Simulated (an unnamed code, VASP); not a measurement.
# One calculation of InSe2, two programs

INCAR

```
PREC = Accurate ; ENCUT = 500
EDIFF = 1E-6 ; ISMEAR = 0
SIGMA = 0.15 ; LREAL = False
LASPH = True ; NELM = 120
ALGO = Normal ; ISIF = 2
LWAVE = False ; LCHARG = False
GGA = PS ; NBANDS = 34
GGA_COMPAT = False
```

File KPOINTS:

```
Automatic mesh
0
Gamma
  10 10 4
```

File POSCAR:

```
InSe2
1.0
    3.8326248902      0.0000000000      0.0000000000
    0.0000000000      3.8326248902      0.0000000000
    0.0000000000      0.0000000000      9.3391386540
In Se
2 4
Direct
    0.0690665729      0.5000000000      0.7051305665
    0.5690665729      0.0000000000      0.2948694335
    0.0561329767      0.5000000000      0.3669976376
    0.5561329767      0.0000000000      0.6330023624
   -0.1565506715      0.0000000000      0.0038547452
    0.3434493285      0.5000000000     -0.0038547452
```

Input for the unnamed code:

```yaml
crystal:
  lattice:
    - [3.8326248902, 0.0, 0.0]
    - [0.0, 3.8326248902, 0.0]
    - [0.0, 0.0, 9.339138654]
  atoms:
    - { symbol: In, position: [0.0690665729, 0.5, 0.7051305665] }
    - { symbol: In, position: [0.5690665729, 0.0, 0.2948694335] }
    - { symbol: Se, position: [0.0561329767, 0.5, 0.3669976376] }
    - { symbol: Se, position: [0.5561329767, 0.0, 0.6330023624] }
    - { symbol: Se, position: [-0.1565506715, 0.0, 0.0038547452] }
    - { symbol: Se, position: [0.3434493285, 0.5, -0.0038547452] }
basis:
  ecutwfc: 420
kpoints:
  mp_grid: { grid: [10, 10, 4] }
hamiltonian:
  xc: pbesol
  pseudopotentials: { kind: paw, paw: { folder: soft_1 } }
scf:
  occupations: { method: gaussian, width: 0.15 }
output:
  forces: true
  stress: true
  eigenvalues: true
```

Change from the starting cell: mode 1 frozen in at +0.036 Å and mode 2 at -0.600 Å (largest displacements).

Alike in both runs: task single point; functional PBEsol; k mesh 10 × 10 × 4; occupations gaussian, width 0.15 eV; no spin polarisation.

|  | VASP | unnamed code |
| --- | --- | --- |
| version | VASP 6.6.1 | unnamed code |
| potentials or method | VASP PAW PBE potentials, release 64 (In_d, Se) | scalar-relativistic, plane waves, PAW |
| plane-wave cutoff (eV) | 500 | 420 |
| valence electrons in the cell | 50 | 90 |

|  | VASP | unnamed code | unnamed code less VASP |
| --- | --- | --- | --- |
| gap on the k mesh at the Fermi level (eV) | none | none | - |
| pressure (GPa) | 0.9 | 0.8 | -0.10 |
| traceless stress, the component that is largest in VASP (GPa) | 0.84 | 0.82 | -0.018 |
| rms of the force components (eV/Å) | 0.129 | 0.130 | +0.0009 |

VASP's potentials were made for PBE, not for PBEsol, and the unnamed code warns of the same on its side. Atom by atom the forces differ by 0.002 eV/Å (rms over components). A gap of «none» marks a metal or a gap that the smearing closes. VASP's potentials hold 50 valence electrons a cell and the unnamed code's 90, so a difference there can come from the potentials and not from the codes.

Run times:

- unnamed code: 22 s of wall time on 4 threads of an Arm Neoverse V2, started by `dft run input.yaml --threads 4 --pin off --max-ram 8192MiB --backend cpu --events-out ev --progress --plain --runs-dir out`.

Each run was timed once on a host shared with other jobs, which can slow it. A run may also have computed things that aren't shown. The unnamed code was a development build.
